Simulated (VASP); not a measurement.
MnO:

```xyz
6
Lattice="2.8167 0.0000 0.0000 0.0000 3.1794 0.0000 0.0000 0.0000 7.3460" Properties=species:S:1:pos:R:3 pbc="T T T"
Mn    1.4083    1.5897    1.3079
Mn    1.4083    1.5897    6.0380
Mn    0.0000    0.0000    3.6730
O     1.4083    0.0000    2.3651
O     0.0000    1.5897    0.0000
O     1.4083    0.0000    4.9809
```

The cell was generated, and may not be a known phase.

| Property | Result |
| --- | --- |
| Program | VASP 6.6.1 |
| Task | relaxation of cell and atoms |
| Functional | PBE |
| Potentials or basis | VASP PAW PBE potentials, release 64 (Mn_pv, O) |
| Cutoff | 600 eV |
| k mesh | 6 × 6 × 4 |
| Occupations | gaussian, width 0.1 eV |
| Spin | collinear spin, ferromagnetic start |
| Starting moments | [4.0, 4.0, 4.0, 0.0, 0.0, 0.0] μB |

At the start: pressure 18.0 GPa; volume 10.96 Å³/atom.

Question: How do energy, volume and symmetry change on relaxing?

Answer: Over 16 steps the energy falls by 146.5 meV/atom and the volume is 13.08 Å³/atom (+19.3 %); space group Pmmm (No. 47, to 0.1 Å) before and after; moment 12.50 μB per cell.

Step by step:
| step | energy change (eV) | largest force (eV/Å) | pressure (GPa) | volume (Å³) |
| --- | --- | --- | --- | --- |
| 1 | 0.0000 | 0.6440 | 17.98 | 65.79 |
| 2 | -0.6865 | 0.9669 | -1.06 | 78.21 |
| 3 | -0.6865 | 0.9698 | -0.85 | 78.05 |
| 4 | -0.8048 | 0.4853 | -1.12 | 79.05 |
| 5 | -0.8128 | 0.5465 | -1.00 | 79.36 |
| 6 | -0.8392 | 0.2500 | 0.24 | 78.55 |
| 7 | -0.8417 | 0.2804 | 0.77 | 78.22 |
| 8 | -0.8529 | 0.1201 | -0.35 | 78.77 |
| 9 | -0.8545 | 0.1951 | -0.93 | 79.06 |
| 10 | -0.8614 | 0.1442 | -0.76 | 79.03 |
| 11 | -0.8743 | 0.0649 | -0.34 | 78.92 |
| 12 | -0.8684 | 0.4000 | -0.53 | 78.59 |
| 13 | -0.8765 | 0.1547 | -0.22 | 78.81 |
| 14 | -0.8766 | 0.1417 | -0.18 | 78.83 |
| 15 | -0.8778 | 0.0953 | -0.08 | 78.71 |
| 16 | -0.8789 | 0.0277 | 0.06 | 78.51 |

Final structure:
```xyz
6
Lattice="2.9435 0.0000 0.0000 0.0000 3.6533 0.0000 0.0000 0.0000 7.3007" Properties=species:S:1:pos:R:3 pbc="T T T"
Mn    1.4718    1.8267    1.4383
Mn    1.4718    1.8267    5.8624
Mn    0.0000    0.0000    3.6503
O     1.4718    0.0000    2.3741
O     0.0000    1.8267    0.0000
O     1.4718    0.0000    4.9266
```

Caveat: the k points lie up to 0.36 Å⁻¹ apart in the final cell; the volume moved by over 15 % at a fixed basis, so the end points are rough; the run started ferromagnetic, and an antiferromagnetic order may lie lower in energy.

The PBE cell relaxation behind this (6 atoms in its input) took 62 min of wall time on one MPI rank of virtual AMD Turin. Launch command: `mpirun -np 1 vasp_std > vasp.out`. The host was shared with other jobs, which can slow a run.
